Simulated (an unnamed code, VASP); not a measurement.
**Two plane-wave programs on Sn2Te**

The input INCAR:

```
ALGO = Fast
EDIFF = 1E-6
EDIFFG = -0.08
ENCUT = 600
GGA = PE
IBRION = 2
ISIF = 3
ISMEAR = 0
LASPH = T
LCHARG = F
LREAL = F
LWAVE = F
NELM = 60
NSW = 36
PREC = Accurate
SIGMA = 0.2
```

Contents of KPOINTS:

```
k-points
0
Gamma
  4 4 4
```

File POSCAR:

```
Sn2Te
1.0
    0.0000000000      4.9611278800      5.2651038800
    2.8531601600      0.0000000000      5.2651038800
    2.8531601600      4.9611278800      0.0000000000
Sn Te
4 2
Direct
    0.0800000000      0.4200000000      0.0800000000
    0.4200000000      0.0800000000      0.4200000000
    0.1700000000      0.8300000000      0.1700000000
    0.8300000000      0.1700000000      0.8300000000
    0.7500000000      0.7500000000      0.7500000000
    0.5000000000      0.5000000000      0.5000000000
```

Input for the unnamed code:

```yaml
crystal:
  lattice:
    - [0.0, 4.96112788, 5.26510388]
    - [2.85316016, 0.0, 5.26510388]
    - [2.85316016, 4.96112788, 0.0]
  atoms:
    - { symbol: Sn, position: [0.08, 0.42, 0.08] }
    - { symbol: Sn, position: [0.42, 0.08, 0.42] }
    - { symbol: Sn, position: [0.17, 0.83, 0.17] }
    - { symbol: Sn, position: [0.83, 0.17, 0.83] }
    - { symbol: Te, position: [0.75, 0.75, 0.75] }
    - { symbol: Te, position: [0.5, 0.5, 0.5] }
basis:
  ecutwfc: 420
kpoints:
  mp_grid: { grid: [4, 4, 4] }
hamiltonian:
  xc: pbe
scf:
  occupations: { method: gaussian, width: 0.2 }
  lower_state_search: "off"
output:
  forces: true
  stress: true
  eigenvalues: true
relax:
  adjacent_minimum: "off"
  f_tol: 0.08
  max_steps: 16
  cell: { stress_tol: 0.8 }
```

Change from the starting cell: species swapped into the Ga2Os type (Fddd, No. 70).

Alike in both runs: task relaxation of cell and atoms; functional PBE; k mesh 4 × 4 × 4; occupations gaussian, width 0.2 eV; no spin polarisation.

```csv
,VASP,unnamed code
version,VASP 6.6.1,unnamed code
potentials or method,"VASP PAW PBE potentials, release 64 (Sn_d, Te)","scalar-relativistic, plane waves, PAW"
plane-wave cutoff (eV),600,420
valence electrons in the cell,68,88
```

|  | VASP | unnamed code | unnamed code less VASP |
| --- | --- | --- | --- |
| gap on the k mesh at the Fermi level, each at its own relaxed structure (eV) | none | none | - |
| relaxed volume (Å³/atom) | 29.10 | 29.31 | +0.210 |
| relaxed length of the cell vector where the two differ most in proportion (Å) | 5.901 | 5.936 | +0.0347 |

A gap of «none» marks a metal or a gap that the smearing closes. VASP's potentials hold 68 valence electrons a cell and the unnamed code's 88, so a difference there can come from the potentials and not from the codes.

Neither program's run includes spin-orbit coupling. Noted on VASP's run: the volume moved by over 15 %.

Time and hardware:

- unnamed code: 29 s of wall time on 1 thread of an Intel Xeon 6975P-C (Granite Rapids), started by `dft run input.yaml --threads 1 --pin off --max-ram 2560MiB --backend cpu --events-out ev --progress --plain --runs-dir out`.

Each time is that of a single run on a host shared with other jobs, which can slow it. The unnamed code's time covers its whole relaxation, of 5 steps. The unnamed code was a development build.
